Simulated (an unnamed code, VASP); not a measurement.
**Sc3B2N in VASP and in the unnamed code**

```
Sc B N
1.0
    -2.53842    2.53842    3.66039
     2.53842   -2.53842    3.66039
     2.53842    2.53842   -3.66039
Sc B N
3 2 1
Direct
  0.50000 0.00000 0.50000
  0.00000 0.50000 0.50000
  0.50000 0.50000 0.00000
  0.82421 0.82421 0.00000
  0.17579 0.17579 0.00000
  0.00000 0.00000 0.00000
```

Alike in both runs: task relaxation of cell and atoms; functional PBE; k mesh 6 × 6 × 6; occupations gaussian, width 0.1 eV; no spin polarisation.

```csv
,VASP,unnamed code
version,VASP 6.6.1,unnamed code
potentials or method,"VASP PAW PBE potentials, release 64 (Sc_sv, B, N)","scalar-relativistic, plane waves, PAW"
plane-wave cutoff (eV),600,420
valence electrons in the cell,44,44
```

VASP gave:

```
gap on the k mesh at the Fermi level, each at its own relaxed structure (eV)  : none
relaxed volume (Å³/atom)                                                      : 16.70
relaxed length of the cell vector where the two differ most in proportion (Å) : 5.194
```

Task: Estimate the unnamed code's values.

Result: gap on the k mesh at the Fermi level, each at its own relaxed structure (eV): none; relaxed volume (Å³/atom): 16.61; relaxed length of the cell vector where the two differ most in proportion (Å): 5.186.

A gap of «none» marks a metal or a gap that the smearing closes.

Cost of the runs:

|  | VASP | unnamed code |
| --- | --- | --- |
| wall time | not given | 16 s |
| run on | 1 core | 1 thread |
| processor | virtual AMD Turin | Intel Xeon 6975P-C (Granite Rapids) |
| launch command | `mpirun -np 1 vasp_std > vasp.out` | `dft run input.yaml --threads 1 --pin off --max-ram 2560MiB --backend cpu --events-out ev --progress --plain --runs-dir out` |

Each run was timed once on a shared host, so it is rough. The unnamed code's time covers its whole relaxation, of 6 steps. The unnamed code was a development build. These times show the scale of the cost.
